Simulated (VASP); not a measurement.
**CuMo3: relaxation of cell and atoms with PBE**

Crystal: CuMo3.

```
CELL_PARAMETERS angstrom
3.80000 0.00000 0.00000
0.00000 3.80000 0.00000
0.00000 0.00000 3.80000
ATOMIC_POSITIONS crystal
Cu 0.00000 0.00000 0.00000
Mo 0.00000 0.50000 0.50000
Mo 0.50000 0.00000 0.50000
Mo 0.50000 0.50000 0.00000
```

```yaml
Program: VASP 6.6.1
Task: relaxation of cell and atoms
Functional: PBE
Potentials_or_basis: VASP PAW PBE potentials, release 64 (Cu, Mo_sv)
Cutoff: 600 eV
k_mesh: 7 × 7 × 7
Occupations: fermi-dirac, width 0.05 eV
Spin: no spin polarisation
Dipole_correction: no
Further_INCAR_settings: ALGO = Normal; EDIFF = 1e-07; IBRION = 2; EDIFFG = -0.01; NSW = 80; ISIF = 3
```

```json
{"Relaxed volume": "14.83 Å³/atom", "Relaxed cell": "a = 3.900 Å, b = 3.900 Å, c = 3.900 Å, α = 90.00°, β = 90.00°, γ = 90.00°", "Space group after relaxing (to 0.1 Å)": "Pm-3m (No. 221)", "Energy gained by relaxing": "67.0 meV/atom", "Ionic steps": "4", "Pressure after relaxing": "-0.1 GPa", "Band gap on the k mesh": "zero (an odd number of electrons rules out a gap without spin polarisation)"}
```

Step by step:
```csv
step,energy change (eV),largest force (eV/Å),pressure (GPa),volume (Å³)
1,0.0000,0.0000,20.90,54.87
2,0.8150,0.0000,-26.80,70.35
3,-0.2672,0.0000,-1.03,59.55
4,-0.2681,0.0000,-0.10,59.31
```

Final structure:
```
Cu Mo
1.0
     3.89972    0.00000    0.00000
     0.00000    3.89972    0.00000
     0.00000    0.00000    3.89972
Cu Mo
1 3
Direct
  0.00000 0.00000 0.00000
  0.00000 0.50000 0.50000
  0.50000 0.00000 0.50000
  0.50000 0.50000 0.00000
```

Levels at points of the mesh, in eV from the Fermi level:
```tsv
k point	band 24	band 25	band 26	band 27	band 28	band 29
(0.00, 0.00, 0.00)	-1.42	1.52	1.52	1.52	2.95	2.95
```

It took 5.2 min on 1 thread of AMD EPYC 7R13, with other jobs on the host, peak memory 0.19 GiB.
